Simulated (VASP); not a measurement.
# Ir (Fm-3m) in VASP: a series of runs

The runs below take Ir through relaxation of cell and atoms, single point, with PBEsol.

All numbers are computed with VASP 6.6.1; they aren't measurements. Logs are shortened: lines on timing, memory, paths and dates and some standing lists are left out, and cuts for length are marked.

## (1) The cell of the first run

Symmetry: Fm-3m, No. 225, cubic system. The conventional cell has a = 3.835 Å, b = 3.835 Å, c = 3.835 Å, α = 90.00°, β = 90.00°, γ = 90.00°. Within 3.6 Å of Ir (site symmetry m-3m) lie 12 Ir at 2.71 Å.

## (2) Relaxation of cell and atoms, PBEsol

The input, INCAR:

```
  ALGO = Normal
  EDIFF = 1E-7
  EDIFFG = -0.005
  ENCUT = 500
  GGA = PS
  GGA_COMPAT = F
  IBRION = 2
  ISIF = 3
  ISMEAR = 0
  LASPH = T
  LCHARG = F
  LREAL = F
  LWAVE = F
  NELM = 120
  NELMIN = 4
  NSW = 100
  PREC = Accurate
  SIGMA = 0.1
```

The input, KPOINTS:

```
k-points
0
Gamma
  18 18 18
```

The input, POSCAR:

```
Ir
1.0
    0.0000000000      1.9177262258      1.9177262258
    1.9177262258      0.0000000000      1.9177262258
    1.9177262258      1.9177262258      0.0000000000
Ir
1
Direct
    0.0000000000      0.0000000000      0.0000000000
```

Potentials or basis: VASP PAW PBE potentials, release 64 (Ir).

On the command line:

```
$ cat potpaw_PBE.64/Ir/POTCAR > POTCAR
$ mpirun -np 1 vasp_std > vasp.out
```

OUTCAR:

```text
EDIFF = 1E-7
   EDIFFG = -0.005
   ENCUT = 500
   GGA = PS
   IBRION = 2
   ISIF = 3
   ISMEAR = 0
   LASPH = T
   LREAL = F
   NELM = 120
   NELMIN = 4
   NSW = 100
   PREC = Accurate

 ion  position               nearest neighbor table
   1  0.000  0.000  0.000-

  LATTYP: Found a face centered cubic cell.
 ALAT       =     3.8354524516

  Lattice vectors:

 A1 = (   0.0000000000,   1.9177262258,   1.9177262258)
 A2 = (   1.9177262258,   0.0000000000,   1.9177262258)
 A3 = (   1.9177262258,   1.9177262258,   0.0000000000)

Analysis of symmetry for initial positions (statically):
=====================================================================
 Subroutine PRICEL returns:
 Original cell was already a primitive cell.

 Routine SETGRP: Setting up the symmetry group for a
 face centered cubic supercell.

 Subroutine GETGRP returns: Found 48 space group operations
 (whereof 48 operations were pure point group operations)
 out of a pool of 48 trial point group operations.

The static configuration has the point symmetry O_h .

Analysis of symmetry for dynamics (positions and initial velocities):
=====================================================================
 Subroutine PRICEL returns:
 Original cell was already a primitive cell.

 Routine SETGRP: Setting up the symmetry group for a
 face centered cubic supercell.

 Subroutine GETGRP returns: Found 48 space group operations
 (whereof 48 operations were pure point group operations)
 out of a pool of 48 trial point group operations.

The dynamic configuration has the point symmetry O_h .

 Subroutine INISYM returns: Found 48 space group operations
 (whereof 48 operations are pure point group operations),
 and found     1 'primitive' translations

----------------------------------------------------------------------------------------

                                     Primitive cell

  volume of cell :      14.1055

  direct lattice vectors                    reciprocal lattice vectors
     0.000000000  1.917726226  1.917726226    -0.260725433  0.260725433  0.260725433
     1.917726226  0.000000000  1.917726226     0.260725433 -0.260725433  0.260725433
     1.917726226  1.917726226  0.000000000     0.260725433  0.260725433 -0.260725433

  length of vectors
     2.712074437  2.712074437  2.712074437     0.451589696  0.451589696  0.451589696

  position of ions in fractional coordinates (direct lattice)
     0.000000000  0.000000000  0.000000000

  ion indices of the primitive-cell ions
   primitive index   ion index
                 1           1

----------------------------------------------------------------------------------------

 KPOINTS: k-points

Automatic generation of k-mesh.
 Grid dimensions read from file:
 generate k-points for:   18   18   18

 Generating k-lattice:

  Cartesian coordinates                     Fractional coordinates (reciprocal lattice)
    -0.014484746  0.014484746  0.014484746     0.055555556  0.000000000  0.000000000
     0.014484746 -0.014484746  0.014484746     0.000000000  0.055555556  0.000000000
     0.014484746  0.014484746 -0.014484746     0.000000000  0.000000000  0.055555556

  Length of vectors
     0.025088316  0.025088316  0.025088316

  Shift w.r.t. Gamma in fractional coordinates (k-lattice)
     0.000000000  0.000000000  0.000000000

 Subroutine IBZKPT returns following result:
 ===========================================

 Found    195 irreducible k-points:

 Following reciprocal coordinates:
            Coordinates               Weight
  0.000000  0.000000  0.000000      1.000000
  0.055556  0.000000  0.000000      8.000000
  0.111111  0.000000  0.000000      8.000000
  0.166667  0.000000  0.000000      8.000000
  0.222222  0.000000  0.000000      8.000000
  0.277778  0.000000  0.000000      8.000000
[... 16 lines left out ...]
 -0.277778  0.055556  0.000000     24.000000
 -0.222222  0.055556  0.000000     24.000000
 [... further k-points ...]
   k-points           NKPTS =    195   k-points in BZ     NKDIM =    195   number of bands    NBANDS=      8
   number of dos      NEDOS =    301   number of ions     NIONS =      1
   total plane-waves  NPLWV =   8000
   dimension x,y,z NGX =    20 NGY =   20 NGZ =   20
   dimension x,y,z NGXF=    40 NGYF=   40 NGZF=   40
   ions per type =               1
   NGX,Y,Z   is equivalent  to a cutoff of  12.26, 12.26, 12.26 a.u.
   NGXF,Y,Z  is equivalent  to a cutoff of  24.52, 24.52, 24.52 a.u.
 SYSTEM =  unknown system
   PREC   = accura    normal or accurate (medium, high low for compatibility)
   ISTART =      0    job   : 0-new  1-cont  2-samecut
   ICHARG =      2    charge: 1-file 2-atom 10-const
   ISPIN  =      1    spin polarized calculation?
   LNONCOLLINEAR =      F non collinear calculations
   LSORBIT =      F    spin-orbit coupling
   LASPH  =      T    aspherical Exc in radial PAW
   ENCUT  =  500.0 eV  36.75 Ry    6.06 a.u.   4.94  4.94  4.94*2*pi/ulx,y,z
   NELM   =    120;   NELMIN=  4; NELMDL= -5     # of ELM steps
   EDIFF  = 0.1E-06   stopping-criterion for ELM
   LREAL  =      F    real-space projection
   EDIFFG = -.5E-02   stopping-criterion for IOM
   NSW    =    100    number of steps for IOM
   IBRION =      2    ionic relax: 0-MD 1-quasi-New 2-CG
   NFREE  =      1    steps in history (QN), initial steepest desc. (CG)
   ISIF   =      3    stress and relaxation
   ISYM   =      2    0-nonsym 1-usesym 2-fastsym
   POTIM  = 0.5000    time-step for ionic-motion
   TEBEG  =    0.0;   TEEND  =   0.0 temperature during run
   PSTRESS=    0.0 pullay stress
   NELECT =       9.0000    total number of electrons
   NUPDOWN=      -1.0000    fix difference up-down
   EMIN   =  10.00;   EMAX   =-10.00  energy-range for DOS
   EFERMI =   0.00;   METHOD = LEGACY
   ISMEAR =     0;   SIGMA  =   0.10  broadening in eV -4-tet -1-fermi 0-gaus
   EFERMI_NEDOS =   21; number of points for ismear=-14 and -15
   IALGO  =     38    algorithm
   IMIX   =      4    mixing-type and parameters
     AMIX     =   0.40;   BMIX     =  1.00
     AMIX_MAG =   1.60;   BMIX_MAG =  1.00
  volume/ion in A,a.u.               =      14.11        95.19
  Fermi-wavevector in a.u.,A,eV,Ry     =   1.409372  2.663327 27.025664  1.986330
  Thomas-Fermi vector in A             =   2.531435
   LORBIT       =      0    0 simple, 1 ext, 2 COOP (PROOUT), +10 PAW based schemes
   GGA     = PS    functional components
   LHFCALC =     F    Hartree Fock is set to
   AEXX    =    0.0000 exact exchange contribution
   IVDW    =     0    specifies the selected vdW correction
   LEPSILON=     F    determine dielectric tensor
   LRPA    =     F    only Hartree local field effects (RPA)
 conjugate gradient relaxation of ions
 non-spin polarized calculation
 Gauss-broadening in eV      SIGMA  =   0.10
  energy-cutoff  :      500.00
  volume of cell :       14.11
 maximum number of plane-waves:       369
   NGX =  9   NGY =  9   NGZ =  9

--------------------------------------- Ionic step        1  -------------------------------------------

 number of electron       9.0000000 magnetization

 Free energy of the ion-electron system (eV)
  ---------------------------------------------------
  ext. energy  EPLUGINS =         0.00000000
  ---------------------------------------------------
  free energy    TOTEN  =        -9.82332810 eV

  energy without entropy =       -9.81826390  energy(sigma->0) =       -9.82079600

------------------------ aborting loop because EDIFF is reached ----------------------------------------

  FORCE on cell =-STRESS in cart. coord.  units (eV):
  Direction    XX          YY          ZZ          XY          YZ          ZX
  --------------------------------------------------------------------------------------
  -------------------------------------------------------------------------------------
  Total       -0.0549003     -0.0549003     -0.0549003     -0.0000000      0.0000000     -0.0000000
  in kB       -6.2358509     -6.2358509     -6.2358509     -0.0000000      0.0000000     -0.0000000
  external PRESSURE =      -6.2358509 kB  Pullay stress =       0.0000000 kB
[... 55 lines left out ...]
  energy  without entropy=       -9.8176951230  energy(sigma->0) =       -9.82018897

--------------------------------------- Ionic step        3  -------------------------------------------

 number of electron       9.0000000 magnetization

 Free energy of the ion-electron system (eV)
  ---------------------------------------------------
  ext. energy  EPLUGINS =         0.00000000
  ---------------------------------------------------
  free energy    TOTEN  =        -9.82337358 eV

  energy without entropy =       -9.81832511  energy(sigma->0) =       -9.82084934

 E-fermi :  10.3629     XC(G=0): -14.1285

 val. band max:       10.3560047133   @ k =   0.5000   0.2222   0.1111
 cond. band min:      10.3723984226   @ k =   0.3333   0.1111   0.0556
 fundamental gap:      0.0163937094
 Fermi energy:        10.3629422150

 k-point     1 :       0.0000    0.0000    0.0000
  band No.  band energies     occupation
      1      -0.9147      2.00000
      2       6.3952      2.00000
      3       6.3952      2.00000
      4       6.3952      2.00000
      5       9.1308      2.00000
      6       9.1308      2.00000
      7      24.6352      0.00000
      8      30.2364      0.00000
[... 243 lines left out ...]
 k-point    24 :      -0.2222    0.0556    0.0000
  band No.  band energies     occupation
      1       1.3139      2.00000
      2       5.7173      2.00000
      3       6.8586      2.00000
      4       6.9521      2.00000
      5       8.8315      2.00000
      6       9.7016      2.00000
      7      24.4762      0.00000
      8      27.3048      0.00000

 [... further k-points ...]

------------------------ aborting loop because EDIFF is reached ----------------------------------------

  FORCE on cell =-STRESS in cart. coord.  units (eV):
  Direction    XX          YY          ZZ          XY          YZ          ZX
  --------------------------------------------------------------------------------------
  -------------------------------------------------------------------------------------
  Total        0.0006991      0.0006991      0.0006991      0.0000000     -0.0000000      0.0000000
  in kB        0.0795355      0.0795355      0.0795355      0.0000000     -0.0000000      0.0000000
  external PRESSURE =       0.0795355 kB  Pullay stress =       0.0000000 kB
[... 16 lines left out ...]
  FREE ENERGIE OF THE ION-ELECTRON SYSTEM (eV)
  ---------------------------------------------------
  free  energy   TOTEN  =        -9.8233735774 eV

  energy  without entropy=       -9.8183251091  energy(sigma->0) =       -9.82084934

 reached required accuracy - stopping structural energy minimisation
```

Wall time 41 s (1 thread of Intel Xeon (Emerald Rapids), shared host); peak memory 0.15 GiB.

What came out:

* Free energy: -9.8234 eV
* Relaxed volume: 14.08 Å³/atom
* Relaxed cell: a = 2.711 Å, b = 2.711 Å, c = 2.711 Å, α = 60.00°, β = 60.00°, γ = 60.00°
* Space group after relaxing (to 0.1 Å): Fm-3m (No. 225)
* Energy gained by relaxing: 0.0 meV/atom
* Ionic steps: 3
* Pressure after relaxing: 0.0 GPa
* Band gap on the k mesh: zero (an odd number of electrons rules out a gap without spin polarisation)

Final structure:
```xyz
1
Lattice="0.0000 1.9167 1.9167 1.9167 0.0000 1.9167 1.9167 1.9167 0.0000" Properties=species:S:1:pos:R:3 pbc="T T T"
Ir    0.0000    0.0000    0.0000
```

Caveat: the PAW data sets were made with another functional, which shifts forces and pressure a little; spin-orbit coupling is left out, which moves the levels of the heavy elements.

## (3) Single point, PBEsol

The input, INCAR:

```
SYSTEM = Ir
ALGO = Normal
EDIFF = 1E-6
ENCUT = 500
GGA = PS
GGA_COMPAT = .False.
ISIF = 2
ISMEAR = 0
LASPH = .True.
LCHARG = .False.
LREAL = .False.
LWAVE = .False.
NBANDS = 10
NELM = 120
PREC = Accurate
SIGMA = 0.1
```

The input, KPOINTS:

```
k-points
0
Gamma
  8 8 8
  0 0 0
```

POSCAR is that of step 2.

Potentials or basis: VASP PAW PBE potentials, release 64 (Ir).

On the command line:

```
$ cat potpaw_PBE.64/Ir/POTCAR > POTCAR
$ mpirun -np 1 vasp_std > vasp.out
```

OUTCAR:

```text
SYSTEM = Ir
   EDIFF = 1E-6
   ENCUT = 500
   GGA = PS
   ISIF = 2
   ISMEAR = 0
   LASPH = .True.
   LREAL = .False.
   NELM = 120
   PREC = Accurate

 ion  position               nearest neighbor table
   1  0.000  0.000  0.000-

  LATTYP: Found a face centered cubic cell.
 ALAT       =     3.8354524516

  Lattice vectors:

 A1 = (   0.0000000000,   1.9177262258,   1.9177262258)
 A2 = (   1.9177262258,   0.0000000000,   1.9177262258)
 A3 = (   1.9177262258,   1.9177262258,   0.0000000000)

Analysis of symmetry for initial positions (statically):
=====================================================================
 Subroutine PRICEL returns:
 Original cell was already a primitive cell.

 Routine SETGRP: Setting up the symmetry group for a
 face centered cubic supercell.

 Subroutine GETGRP returns: Found 48 space group operations
 (whereof 48 operations were pure point group operations)
 out of a pool of 48 trial point group operations.

The static configuration has the point symmetry O_h .

Analysis of symmetry for dynamics (positions and initial velocities):
=====================================================================
 Subroutine PRICEL returns:
[... 156 lines left out ...]

 val. band max:       10.3094602751   @ k =  -0.3750   0.1250   0.0000
 cond. band min:      10.3733843845   @ k =  -0.3750   0.2500   0.0000
 fundamental gap:      0.0639241094
 Fermi energy:        10.3515197195

 k-point     1 :       0.0000    0.0000    0.0000
  band No.  band energies     occupation
      1      -0.9255      2.00000
      2       6.3746      2.00000
      3       6.3746      2.00000
      4       6.3746      2.00000
      5       9.1181      2.00000
      6       9.1181      2.00000
      7      24.5948      0.00000
      8      30.2091      0.00000
      9      30.2091      0.00000
     10      30.2091      0.00000
[... 287 lines left out ...]
 k-point    24 :      -0.3750    0.2500    0.1250
  band No.  band energies     occupation
      1       3.6073      2.00000
      2       5.0267      2.00000
      3       6.6421      2.00000
      4       7.7052      2.00000
      5      10.8833      0.00000
      6      15.4628      0.00000
      7      16.9509      0.00000
      8      26.0454      0.00000
      9      26.1973      0.00000
     10      30.1106      0.00000

 [... further k-points ...]
[... 5 lines left out ...]
  --------------------------------------------------------------------------------------
  -------------------------------------------------------------------------------------
  Total        0.0743566      0.0743566      0.0743566     -0.0000000     -0.0000000     -0.0000000
  in kB        8.4457859      8.4457859      8.4457859     -0.0000000     -0.0000000     -0.0000000
  external PRESSURE =       8.4457859 kB  Pullay stress =       0.0000000 kB

 VOLUME and BASIS-vectors are now :
 -----------------------------------------------------------------------------
  energy-cutoff  :      500.00
  volume of cell :       14.11
      direct lattice vectors                 reciprocal lattice vectors
     0.000000000  1.917726226  1.917726226    -0.260725433  0.260725433  0.260725433
     1.917726226  0.000000000  1.917726226     0.260725433 -0.260725433  0.260725433
     1.917726226  1.917726226  0.000000000     0.260725433  0.260725433 -0.260725433

 POSITION                                       TOTAL-FORCE (eV/Angst)
 -----------------------------------------------------------------------------------
      0.00000      0.00000      0.00000        -0.000000     -0.000000     -0.000000
 -----------------------------------------------------------------------------------
    total drift:                               -0.000000     -0.000000     -0.000000

  FREE ENERGIE OF THE ION-ELECTRON SYSTEM (eV)
  ---------------------------------------------------
  free  energy   TOTEN  =        -9.7462782532 eV

  energy  without entropy=       -9.7371590091  energy(sigma->0) =       -9.74171863
```

Run time: 5.1 s. Hardware: 1 thread of AMD EPYC (Zen 3), shared host; peak memory 0.1 GiB.

What came out:

```yaml
Free_energy: -9.7463 eV
Pressure: 0.8 GPa
Band_gap_on_the_k_mesh: zero (an odd number of electrons rules out a gap without spin polarisation)
```

Caveat: the PAW data sets were made with another functional, which shifts forces and pressure a little; spin-orbit coupling is left out, which moves the levels of the heavy elements.

The gap in the log of VASP goes by the Fermi energy; the results here count the filled bands.